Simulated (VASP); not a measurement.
Set up this calculation in VASP 6.6.1, as the native input.

| Item | Value |
| --- | --- |
| Task | single point |
| Functional | r2SCAN-based global hybrid with 10 % exact exchange |
| Potentials or basis | VASP PAW PBE potentials, release 64 (Hg, Te) |
| Cutoff | 520 eV |
| k mesh | 4 × 4 × 4 |
| Occupations | fermi-dirac, width 0.05 eV |
| Spin | no spin polarisation |
| Dipole correction | no |
| Grid for exact exchange (PRECFOCK) | Normal |
| Share of exact exchange | 0.1 |
| Further INCAR settings | ALGO = Normal; EDIFF = 1e-06; NBANDS = 16 |

The system is HgTe.

```
CELL_PARAMETERS angstrom
0.00000 3.21450 3.21450
3.21450 0.00000 3.21450
3.21450 3.21450 0.00000
ATOMIC_POSITIONS crystal
Hg 0.00000 0.00000 0.00000
Te 0.75000 0.75000 0.75000
```

One way to write it, as run:

POSCAR

```
HgTe
1.0
    0.0000000000      3.2145000000      3.2145000000
    3.2145000000      0.0000000000      3.2145000000
    3.2145000000      3.2145000000      0.0000000000
Hg Te
1 1
Direct
    0.0000000000      0.0000000000      0.0000000000
    0.7500000000      0.7500000000      0.7500000000
```

INCAR.step1

```
SYSTEM = HgTe
PREC     = Accurate       ! precision mode
ENCUT    = 520            ! plane-wave cutoff, eV
EDIFF    = 1E-5           ! SCF threshold, eV
ISMEAR   = -1             ! smearing method
SIGMA    = 0.05           ! smearing width, eV
LREAL    = .False.        ! projectors in reciprocal space
LASPH    = .True.         ! aspherical terms in the spheres
NELM     = 80             ! most SCF steps
ALGO     = Normal         ! electronic algorithm
ISIF     = 2              ! what is computed and relaxed
LWAVE    = .True.         ! write WAVECAR
LCHARG   = .False.        ! write CHGCAR
GGA      = PE             ! functional
NBANDS   = 16             ! bands
```

INCAR.step2

```
SYSTEM = HgTe
PREC     = Accurate       ! precision mode
ENCUT    = 520            ! plane-wave cutoff, eV
EDIFF    = 1E-6           ! SCF threshold, eV
ISMEAR   = -1             ! smearing method
SIGMA    = 0.05           ! smearing width, eV
LREAL    = .False.        ! projectors in reciprocal space
LASPH    = .True.         ! aspherical terms in the spheres
NELM     = 80             ! most SCF steps
ALGO     = Normal         ! electronic algorithm
ISIF     = 2              ! what is computed and relaxed
LWAVE    = .False.        ! write WAVECAR
LCHARG   = .False.        ! write CHGCAR
METAGGA  = R2SCAN         ! meta-GGA
LHFCALC  = .True.         ! exact exchange
AEXX     = 0.1            ! exact-exchange fraction
LMIXTAU  = .True.       
PRECFOCK = Normal       
ISTART   = 1            
NBANDS   = 16             ! bands
```

KPOINTS

```
Automatic mesh
0
Gamma
  4 4 4
  0 0 0
```

Potentials or basis: VASP PAW PBE potentials, release 64 (Hg, Te).

Launch:

```sh
$ cat potpaw_PBE.64/Hg/POTCAR potpaw_PBE.64/Te/POTCAR > POTCAR
$ cp INCAR.step1 INCAR
$ mpirun -np 1 vasp_std > vasp.out
$ cp INCAR.step2 INCAR
$ mpirun -np 1 vasp_std > vasp.out
```

It gave:

| Item | Value |
| --- | --- |
| Pressure | 3.2 GPa |
| Band gap on the k mesh | zero (filled and empty bands touch) |

Caveat: the k points lie up to 0.42 Å⁻¹ apart; the PAW data sets were made with another functional, which shifts forces and pressure a little; spin-orbit coupling is left out, which moves the levels of the heavy elements.

It took 14 min on 1 thread of Intel(R) Xeon(R) Platinum 8259CL CPU @ 2.50GHz (Skylake/Cascade Lake) (shared host), peak memory 0.22 GiB.
